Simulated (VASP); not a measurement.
# Tl (P6/mmm) in VASP: notebook

The runs below take Tl through single point, with PBEsol.

Everything below comes from runs of VASP 6.6.1. Logs are shortened: lines on timing, memory, paths and dates and some standing lists are left out, and cuts for length are marked.

**1. The cell of the first run**

Symmetry: P6/mmm, No. 191, hexagonal system. Conventional cell: a = 5.530 Å, b = 5.530 Å, c = 3.274 Å, α = 90.00°, β = 90.00°, γ = 120.00°. Tl (site symmetry -6m2) has 11 Tl at 3.19 to 3.59 Å within 4.2 Å. Within 4.3 Å of Tl (site symmetry 6/mmm) lie 14 Tl at 3.27 to 3.59 Å.

This isn't the form of Tl at room conditions, which is hcp.

**2. Single point, PBEsol**

INCAR

```
PREC = Accurate
ENCUT = 520
EDIFF = 1E-6
ISMEAR = 0
SIGMA = 0.1
LREAL = False
LASPH = True
NELM = 80
ALGO = Fast
ISIF = 2
LWAVE = False
LCHARG = False
GGA = PS
NBANDS = 26
```

KPOINTS

```
Automatic mesh
0
Gamma
  9 9 14
```

POSCAR

```
Tl
1.0
    5.5303564825      0.0000000000      0.0000000000
   -2.7651782413      4.7894292059      0.0000000000
    0.0000000000      0.0000000000      3.2741976125
Tl
3
Direct
    0.3333333333      0.6666666667      0.5000000000
    0.0000000000      0.0000000000      0.0000000000
    0.6666666667      0.3333333333      0.5000000000
```

Potentials or basis: VASP PAW PBE potentials, release 64 (Tl_d).

Launch:

```sh
$ cat potpaw_PBE.64/Tl_d/POTCAR > POTCAR
$ mpirun -np 1 vasp_std > vasp.out
```

OUTCAR:

```text
PREC = Accurate
   ENCUT = 520
   EDIFF = 1E-6
   ISMEAR = 0
   LREAL = False
   LASPH = True
   NELM = 80
   ISIF = 2
   GGA = PS

 ion  position               nearest neighbor table
   1  0.333  0.667  0.500-   3 3.19   3 3.19   3 3.19   2 3.59   2 3.59   2 3.59   2 3.59   2 3.59
                             2 3.59
   2  0.000  0.000  0.000-   1 3.59   3 3.59   1 3.59   3 3.59   3 3.59   3 3.59   1 3.59   1 3.59
                             3 3.59   3 3.59   1 3.59   1 3.59
   3  0.667  0.333  0.500-   1 3.19   1 3.19   1 3.19   2 3.59   2 3.59   2 3.59   2 3.59   2 3.59
                             2 3.59

  LATTYP: Found a hexagonal cell.
 ALAT       =     5.5303564825
 C/A-ratio  =     0.5920409693

  Lattice vectors:

 A1 = (   5.5303564825,   0.0000000000,   0.0000000000)
 A2 = (  -2.7651782413,   4.7894292059,   0.0000000000)
 A3 = (   0.0000000000,   0.0000000000,   3.2741976125)

Analysis of symmetry for initial positions (statically):
=====================================================================
 Subroutine PRICEL returns:
 Original cell was already a primitive cell.

 Routine SETGRP: Setting up the symmetry group for a
 hexagonal supercell.

 Subroutine GETGRP returns: Found 24 space group operations
 (whereof 24 operations were pure point group operations)
 out of a pool of 24 trial point group operations.

The static configuration has the point symmetry D_6h.

Analysis of symmetry for dynamics (positions and initial velocities):
=====================================================================
 Subroutine PRICEL returns:
 Original cell was already a primitive cell.

 Routine SETGRP: Setting up the symmetry group for a
 hexagonal supercell.

 Subroutine GETGRP returns: Found 24 space group operations
 (whereof 24 operations were pure point group operations)
 out of a pool of 24 trial point group operations.

The dynamic configuration has the point symmetry D_6h.

 Subroutine INISYM returns: Found 24 space group operations
 (whereof 24 operations are pure point group operations),
 and found     1 'primitive' translations

----------------------------------------------------------------------------------------

                                     Primitive cell

  volume of cell :      86.7245

  direct lattice vectors                    reciprocal lattice vectors
     5.530356483  0.000000000  0.000000000     0.180820170  0.104396574  0.000000000
    -2.765178241  4.789429206  0.000000000     0.000000000  0.208793148  0.000000000
     0.000000000  0.000000000  3.274197613     0.000000000  0.000000000  0.305418340

  length of vectors
     5.530356483  5.530356483  3.274197613     0.208793148  0.208793148  0.305418340

  position of ions in fractional coordinates (direct lattice)
     0.333333333  0.666666667  0.500000000
     0.000000000  0.000000000  0.000000000
     0.666666667  0.333333333  0.500000000

  ion indices of the primitive-cell ions
   primitive index   ion index
                 1           1
                 2           2
                 3           3

----------------------------------------------------------------------------------------

 KPOINTS: Automatic mesh

Automatic generation of k-mesh.
 Grid dimensions read from file:
 generate k-points for:    9    9   14

 Generating k-lattice:

  Cartesian coordinates                     Fractional coordinates (reciprocal lattice)
     0.020091130  0.011599619  0.000000000     0.111111111  0.000000000  0.000000000
     0.000000000  0.023199239  0.000000000     0.000000000  0.111111111  0.000000000
     0.000000000  0.000000000  0.021815596     0.000000000  0.000000000  0.071428571

  Length of vectors
     0.023199239  0.023199239  0.021815596

  Shift w.r.t. Gamma in fractional coordinates (k-lattice)
     0.000000000  0.000000000  0.000000000

 Subroutine IBZKPT returns following result:
 ===========================================

 Found     96 irreducible k-points:

 Following reciprocal coordinates:
            Coordinates               Weight
  0.000000  0.000000  0.000000      1.000000
  0.111111  0.000000  0.000000      6.000000
  0.222222  0.000000  0.000000      6.000000
  0.333333  0.000000  0.000000      6.000000
  0.444444  0.000000  0.000000      6.000000
  0.111111  0.111111  0.000000      6.000000
[... 16 lines left out ...]
  0.333333  0.222222  0.071429     24.000000
  0.333333  0.333333  0.071429      4.000000
 [... further k-points ...]
   k-points           NKPTS =     96   k-points in BZ     NKDIM =     96   number of bands    NBANDS=     26
   number of dos      NEDOS =    301   number of ions     NIONS =      3
   total plane-waves  NPLWV =  42336
   dimension x,y,z NGX =    42 NGY =   42 NGZ =   24
   dimension x,y,z NGXF=    84 NGYF=   84 NGZF=   48
   ions per type =               3
   NGX,Y,Z   is equivalent  to a cutoff of  12.63, 12.63, 12.19 a.u.
   NGXF,Y,Z  is equivalent  to a cutoff of  25.25, 25.25, 24.37 a.u.
 SYSTEM =  unknown system
   PREC   = accura    normal or accurate (medium, high low for compatibility)
   ISTART =      0    job   : 0-new  1-cont  2-samecut
   ICHARG =      2    charge: 1-file 2-atom 10-const
   ISPIN  =      1    spin polarized calculation?
   LNONCOLLINEAR =      F non collinear calculations
   LSORBIT =      F    spin-orbit coupling
   LASPH  =      T    aspherical Exc in radial PAW
   ENCUT  =  520.0 eV  38.22 Ry    6.18 a.u.  10.28 10.28  6.09*2*pi/ulx,y,z
   NELM   =     80;   NELMIN=  2; NELMDL= -5     # of ELM steps
   EDIFF  = 0.1E-05   stopping-criterion for ELM
   LREAL  =      F    real-space projection
[... 7 lines left out ...]
   TEBEG  =    0.0;   TEEND  =   0.0 temperature during run
   PSTRESS=    0.0 pullay stress
   NELECT =      39.0000    total number of electrons
   NUPDOWN=      -1.0000    fix difference up-down
   EMIN   =  10.00;   EMAX   =-10.00  energy-range for DOS
   EFERMI =   0.00;   METHOD = LEGACY
   ISMEAR =     0;   SIGMA  =   0.10  broadening in eV -4-tet -1-fermi 0-gaus
   EFERMI_NEDOS =   21; number of points for ismear=-14 and -15
   IALGO  =     68    algorithm
   IMIX   =      4    mixing-type and parameters
     AMIX     =   0.40;   BMIX     =  1.00
     AMIX_MAG =   1.60;   BMIX_MAG =  1.00
  volume/ion in A,a.u.               =      28.91       195.08
  Fermi-wavevector in a.u.,A,eV,Ry     =   1.254245  2.370180 21.403746  1.573131
  Thomas-Fermi vector in A             =   2.388059
   LORBIT       =      0    0 simple, 1 ext, 2 COOP (PROOUT), +10 PAW based schemes
   GGA     = PS    functional components
   LHFCALC =     F    Hartree Fock is set to
   AEXX    =    0.0000 exact exchange contribution
   IVDW    =     0    specifies the selected vdW correction
   LEPSILON=     F    determine dielectric tensor
   LRPA    =     F    only Hartree local field effects (RPA)
 non-spin polarized calculation
 RMM-DIIS sequential band-by-band and
 Gauss-broadening in eV      SIGMA  =   0.10
  energy-cutoff  :      520.00
  volume of cell :       86.72
 maximum number of plane-waves:      2370
 NGX is ok and might be reduce to    42

 number of electron      39.0000007 magnetization

 Free energy of the ion-electron system (eV)
  ---------------------------------------------------
  ext. energy  EPLUGINS =         0.00000000
  ---------------------------------------------------
  free energy    TOTEN  =        -7.85302647 eV

  energy without entropy =       -7.84627373  energy(sigma->0) =       -7.84965010

 E-fermi :   6.2613     XC(G=0): -10.3061

 val. band max:        6.2186552688   @ k =   0.1111   0.0000   0.2857
 cond. band min:       6.2709302165   @ k =   0.3333   0.0000   0.2857
 fundamental gap:      0.0522749477
 Fermi energy:         6.2613233341

 k-point     1 :       0.0000    0.0000    0.0000
  band No.  band energies     occupation
      1      -5.7140      2.00000
      2      -5.4102      2.00000
      3      -5.3508      2.00000
      4      -5.2775      2.00000
      5      -5.2775      2.00000
      6      -5.0936      2.00000
[... 18 lines left out ...]
     25      16.7318      0.00000
     26      16.7326      0.00000

 k-point     2 :       0.1111    0.0000    0.0000
  band No.  band energies     occupation
      1      -5.7044      2.00000
      2      -5.4266      2.00000
      3      -5.3596      2.00000
      4      -5.3125      2.00000
      5      -5.2932      2.00000
      6      -5.1137      2.00000
[... 18 lines left out ...]
     25      15.9070      0.00000
     26      16.3057      0.00000

 k-point     3 :       0.2222    0.0000    0.0000
  band No.  band energies     occupation
      1      -5.6784      2.00000
      2      -5.4702      2.00000
      3      -5.3974      2.00000
      4      -5.3733      2.00000
      5      -5.3267      2.00000
      6      -5.1290      2.00000
[... 18 lines left out ...]
     25      15.0701      0.00000
     26      15.9607      0.00000

 k-point     4 :       0.3333    0.0000    0.0000
  band No.  band energies     occupation
      1      -5.6435      2.00000
      2      -5.5324      2.00000
      3      -5.4438      2.00000
      4      -5.4211      2.00000
      5      -5.3448      2.00000
      6      -5.1445      2.00000
[... 18 lines left out ...]
     25      13.5567      0.00000
     26      15.3104      0.00000
[... 496 lines left out ...]
      1      -5.6010      2.00000
      2      -5.5217      2.00000
      3      -5.5030      2.00000
      4      -5.3480      2.00000
      5      -5.3450      2.00000
      6      -5.2240      2.00000
[... 18 lines left out ...]
     25      14.0541      0.00000
     26      14.3920      0.00000

 k-point    23 :       0.3333    0.2222    0.0714
  band No.  band energies     occupation
      1      -5.5816      2.00000
      2      -5.5564      2.00000
      3      -5.5237      2.00000
      4      -5.3661      2.00000
      5      -5.3362      2.00000
      6      -5.2579      2.00000
[... 18 lines left out ...]
     25      13.1759      0.00000
     26      13.7087      0.00000

 k-point    24 :       0.3333    0.3333    0.0714
  band No.  band energies     occupation
      1      -5.5805      2.00000
      2      -5.5483      2.00000
      3      -5.5483      2.00000
      4      -5.3526      2.00000
      5      -5.3154      2.00000
      6      -5.3154      2.00000
[... 18 lines left out ...]
     25      13.4235      0.00000
     26      13.6786      0.00000

 [... further k-points ...]
[... 5 lines left out ...]
  --------------------------------------------------------------------------------------
  -------------------------------------------------------------------------------------
  Total       -0.0154486     -0.0154486     -0.0604631      0.0000000     -0.0000000      0.0000000
  in kB       -0.2854030     -0.2854030     -1.1170161      0.0000000     -0.0000000      0.0000000
  external PRESSURE =      -0.5626074 kB  Pullay stress =       0.0000000 kB

 VOLUME and BASIS-vectors are now :
 -----------------------------------------------------------------------------
  energy-cutoff  :      520.00
  volume of cell :       86.72
      direct lattice vectors                 reciprocal lattice vectors
     5.530356483  0.000000000  0.000000000     0.180820170  0.104396574  0.000000000
    -2.765178241  4.789429206  0.000000000     0.000000000  0.208793148  0.000000000
     0.000000000  0.000000000  3.274197613     0.000000000  0.000000000  0.305418340

 POSITION                                       TOTAL-FORCE (eV/Angst)
 -----------------------------------------------------------------------------------
     -0.00000      3.19295      1.63710         0.000000     -0.000000      0.000000
      0.00000      0.00000      0.00000        -0.000000      0.000000      0.000000
      2.76518      1.59648      1.63710        -0.000000      0.000000      0.000000
 -----------------------------------------------------------------------------------
    total drift:                               -0.000000      0.000000     -0.000000

  FREE ENERGIE OF THE ION-ELECTRON SYSTEM (eV)
  ---------------------------------------------------
  free  energy   TOTEN  =        -7.8530264691 eV

  energy  without entropy=       -7.8462737286  energy(sigma->0) =       -7.84965010
```

Wall time 2.1 min (1 thread of Intel Xeon Platinum 8259CL at 2.50GHz (Skylake/Cascade Lake), shared host); peak memory 0.3 GiB.

What came out:

```
Free energy            : -7.8530 eV
Pressure               : -0.1 GPa
Band gap on the k mesh : zero (an odd number of electrons rules out a gap without spin polarisation)
```

Stress tensor (GPa, compression positive):
```
-0.03  0.00  0.00
 0.00 -0.03  0.00
 0.00  0.00 -0.11
```

Caveat: the PAW data sets were made with another functional, which shifts forces and pressure a little; spin-orbit coupling is left out, which moves the levels of the heavy elements.

**3. Single point, PBEsol**

INCAR

```
SYSTEM = Tl
PREC = Accurate
ENCUT = 520
EDIFF = 1E-6
ISMEAR = 0
SIGMA = 0.1
LREAL = .False.
LASPH = .True.
NELM = 60
ALGO = Fast
ISIF = 2
LWAVE = .False.
LCHARG = .False.
GGA = PS
NBANDS = 48
```

KPOINTS

```
Automatic mesh
0
Gamma
  9 9 6
  0 0 0
```

POSCAR

```
Tl
1.0
    2.7785943695     -4.8126666215      0.0000000000
   -5.5571887390      0.0000000000      0.0000000000
    0.0000000000      0.0000000000     -6.4820111528
Tl
6
Direct
    0.3333333333      0.6666666667      0.2500000000
    0.3333333333      0.6666666667      0.7500000000
    1.0000000000      1.0000000000      0.5000000000
    1.0000000000      1.0000000000      0.0000000000
    0.6666666667      0.3333333333      0.2500000000
    0.6666666667      0.3333333333      0.7500000000
```

Potentials or basis: VASP PAW PBE potentials, release 64 (Tl_d).

Launch:

```sh
$ cat potpaw_PBE.64/Tl_d/POTCAR > POTCAR
$ mpirun -np 1 vasp_std > vasp.out
```

It took 4.4 min on 1 thread of Intel Xeon Platinum 8259CL at 2.50GHz (Skylake/Cascade Lake), shared host; peak memory 0.44 GiB.

The run converged. Its results:

| Item | Value |
| --- | --- |
| Free energy | -15.7160 eV |
| Pressure | -0.1 GPa |
| Band gap on the k mesh | zero (bands 39 and 40 overlap by 2.67 eV) |

Levels at points of the mesh, in eV from the Fermi level:
```csv
k point,band 36,band 37,band 38,band 39,band 40,band 41,band 42,band 43
"(0.00, 0.00, 0.00)",-1.71,-0.63,-0.63,-0.51,-0.51,-0.02,0.61,1.24
"(0.00, 0.00, 0.50)",-3.65,0.28,0.28,0.28,0.28,0.59,0.59,0.59
```

Caveat: the PAW data sets were made with another functional, which shifts forces and pressure a little; spin-orbit coupling is left out, which moves the levels of the heavy elements.

The gap in the log of VASP goes by the Fermi energy; the results here count the filled bands.